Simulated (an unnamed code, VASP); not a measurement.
## Rh: VASP beside the unnamed code

File INCAR:

```
ALGO     = Normal         # electronic algorithm
EDIFF    = 1E-7           # SCF threshold, eV
ENCUT    = 520            # plane-wave cutoff, eV
GGA      = RP             # functional
ISIF     = 2              # what is computed and relaxed
ISMEAR   = -1             # smearing method
ISPIN    = 2              # spin polarisation
LASPH    = True           # aspherical terms in the spheres
LCHARG   = False          # write CHGCAR
LMAXMIX  = 4              # l up to which the mixer works
LORBIT   = 11             # projections on sites
LREAL    = False          # projectors in reciprocal space
LWAVE    = False          # write WAVECAR
MAGMOM   = 1              # initial moments
NBANDS   = 18             # bands
NELM     = 150            # most SCF steps
PREC     = Accurate       # precision mode
SIGMA    = 0.05           # smearing width, eV
```

The input KPOINTS:

```
k-points
0
Gamma
  23 23 23
```

The input POSCAR:

```
Rh
1.0
    0.0000000000      1.8741963338      1.8741963338
    1.8741963338      0.0000000000      1.8741963338
    1.8741963338      1.8741963338      0.0000000000
Rh
1
Direct
    0.0000000000      0.0000000000      0.0000000000
```

Input for the unnamed code:

```yaml
crystal:
  lattice:
    - [0.0, 1.8741963338, 1.8741963338]
    - [1.8741963338, 0.0, 1.8741963338]
    - [1.8741963338, 1.8741963338, 0.0]
  atoms:
    - { symbol: Rh, position: [0.0, 0.0, 0.0], spin: 1.0 }
hamiltonian:
  xc: rpbe
  pseudopotentials:
    kind: paw
    paw:
      Rh: "pseudopotentials/Rh.paw"
basis:
  ecutwfc: 420
  fft_grid_basis: typed
kpoints:
  mp_grid: { grid: [23, 23, 23], shift: [0, 0, 0] }
magnetization:
  spin_polarized: true
scf:
  occupations: { method: fermi_dirac, width: 0.05 }
output:
  stress: true
```

Alike in both runs: task single point; functional RPBE; k mesh 23 × 23 × 23; occupations fermi-dirac, width 0.05 eV; collinear spin.

|  | VASP | unnamed code |
| --- | --- | --- |
| version | VASP 6.6.1 | unnamed code |
| potentials or method | VASP PAW PBE potentials, release 64 (Rh_pv) | plane waves (420 eV) with PAW, scalar-relativistic |
| plane-wave cutoff (eV) | 520 | 420 |
| valence electrons in the cell | 15 | 17 |

The unnamed code gave:

```
pressure (GPa)           : 24.6
net moment per atom (μB) : 0.00
```

**Question.** Which values does VASP return?

**Answer.** Pressure (GPa): 24.8; net moment per atom (μB): 0.00.

VASP's potentials were made for PBE, not for RPBE. VASP's potentials hold 15 valence electrons a cell and the unnamed code's 17, so a difference there can come from the potentials and not from the codes. The unnamed code's warnings: seeded moment not kept.
